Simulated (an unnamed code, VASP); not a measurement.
# AlFe2: VASP beside the unnamed code

File INCAR:

```
PREC = Accurate ; ENCUT = 520
EDIFF = 1E-7 ; ISMEAR = 1
SIGMA = 0.1 ; LREAL = F
LASPH = T ; NELM = 150
ALGO = Normal ; ISIF = 2
LWAVE = F ; LCHARG = F
ISPIN = 2 ; MAGMOM = 0 3.5 3.5
LORBIT = 11 ; LMAXMIX = 4
NBANDS = 20
```

KPOINTS

```
regular mesh
0
Gamma
  7 7 9
```

Contents of POSCAR:

```
AlFe2
1.0
    4.0790378251      0.0000000000      0.0000000000
   -2.0395189126      3.5325508781      0.0000000000
    0.0000000000      0.0000000000      2.5177085554
Al Fe
1 2
Direct
    0.0000000000      0.0000000000      0.0000000000
    0.3333333333      0.6666666667      0.5000000000
    0.6666666667      0.3333333333      0.5000000000
```

Input for the unnamed code:

```yaml
crystal:
  lattice:
    - [4.079037825125879, 0.0, 0.0]
    - [-2.0395189125629396, 3.532550878059819, 0.0]
    - [0.0, 0.0, 2.51770855541215]
  atoms:
    - { symbol: Al, position: [0.0, 0.0, 0.0] }
    - { symbol: Fe, position: [0.3333333333333333, 0.6666666666666666, 0.5], spin: 3.5 }
    - { symbol: Fe, position: [0.6666666666666666, 0.3333333333333333, 0.5], spin: 3.5 }
kpoints:
  mp_grid:
    grid: [7, 7, 9]
hamiltonian:
  xc: lda
  pseudopotentials:
    kind: all_electron
    lapw:
      basis_error: 0.0005
magnetization:
  spin_polarized: true
scf:
  occupations:
    method: cold
```

Alike in both runs: task single point; functional LDA; k mesh 7 × 7 × 9; collinear spin.

|  | VASP | unnamed code |
| --- | --- | --- |
| version | VASP 6.6.1 | unnamed code |
| potentials or method | VASP PAW LDA potentials, release 64 (Al, Fe), cutoff 520 eV | all-electron (LAPW or listed datasets) |
| occupations | methfessel-paxton of order 1, width 0.1 eV | cold |

The unnamed code gave:

| Property | Result |
| --- | --- |
| net moment per atom (μB) | 1.17 |
| size of the moment on the site where the two differ most (μB) | 1.77 |

What did VASP give for the same quantities?

net moment per atom (μB): 1.05; size of the moment on the site where the two differ most (μB): 1.57.

The net moments are unlike, so the other rows may belong to different states. LDA's correlation is that of Perdew and Zunger in VASP and of Perdew and Wang (1992) in the unnamed code. Site moments also hang on the region over which each program counts them. The unnamed code ran all-electron here, and VASP with PAW potentials. The unnamed code's warnings: stability check not made.
